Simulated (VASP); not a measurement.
Wanted: the native input for a VASP 6.6.1 run.

| Property | Result |
| --- | --- |
| Task | relaxation of cell and atoms |
| Functional | PBE |
| Potentials or basis | VASP PAW PBE potentials, release 64 (Mo_sv, N) |
| Cutoff | 600 eV |
| k mesh | 14 × 14 × 8 |
| Occupations | fermi-dirac, width 0.03 eV |
| Spin | no spin polarisation |
| Dipole correction | no |
| Further INCAR settings | ALGO = Normal; EDIFF = 1e-06; IBRION = 2; EDIFFG = -0.005; NSW = 100; ISIF = 3 |

The structure of MoN2 (CdI2 type) lies in POSCAR:

```
MoN2
1.0
    2.8878374627      0.0000000000      0.0000000000
   -1.4439187314      2.5009406047      0.0000000000
    0.0000000000      0.0000000000      4.6205399404
Mo N
1 2
Direct
    0.0000000000      0.0000000000      0.0000000000
    0.3333333333      0.6666666667      0.2500000000
    0.6666666667      0.3333333333      0.7500000000
```

These files were run (other wordings do the same):

INCAR

```
ALGO     = Normal         # electronic algorithm
EDIFF    = 1E-6           # SCF threshold, eV
EDIFFG   = -0.005         # ionic threshold
ENCUT    = 600            # plane-wave cutoff, eV
GGA      = PE             # functional
IBRION   = 2              # ionic algorithm
ISIF     = 3              # what is computed and relaxed
ISMEAR   = -1             # smearing method
LASPH    = T              # aspherical terms in the spheres
LCHARG   = F              # write CHGCAR
LREAL    = F              # projectors in reciprocal space
LWAVE    = F              # write WAVECAR
NELM     = 60             # most SCF steps
NSW      = 100            # ionic steps
PREC     = Accurate       # precision mode
SIGMA    = 0.03           # smearing width, eV
```

KPOINTS

```
k-points
0
Gamma
  14 14 8
```

Potentials or basis: VASP PAW PBE potentials, release 64 (Mo_sv, N).

Launch:

```bash
$ cat potpaw_PBE.64/Mo_sv/POTCAR potpaw_PBE.64/N/POTCAR > POTCAR
$ mpirun -np 1 vasp_std > vasp.out
```

Results of the run:

```
Relaxed volume                        : 13.60 Å³/atom
Relaxed cell                          : a = 2.993 Å, b = 2.993 Å, c = 5.256 Å, α = 90.00°, β = 90.00°, γ = 120.00°
Space group after relaxing (to 0.1 Å) : P-3m1 (No. 164)
Energy gained by relaxing             : 85.9 meV/atom
Ionic steps                           : 37
Pressure after relaxing               : 0.0 GPa
Largest force after relaxing          : 0.005 eV/Å
Band gap on the k mesh                : zero (bands 12 and 13 overlap by 0.17 eV)
```

Caveat: the volume moved by over 15 % at a fixed basis, so the end points are rough; this functional lacks dispersion, which binds layers or chains, so the pressure and a relaxed spacing across them are unreliable.

Run time: 11 min on 1 thread of Intel(R) Xeon(R) 6975P-C (Granite Rapids), with other jobs on the host, peak memory 0.26 GiB.
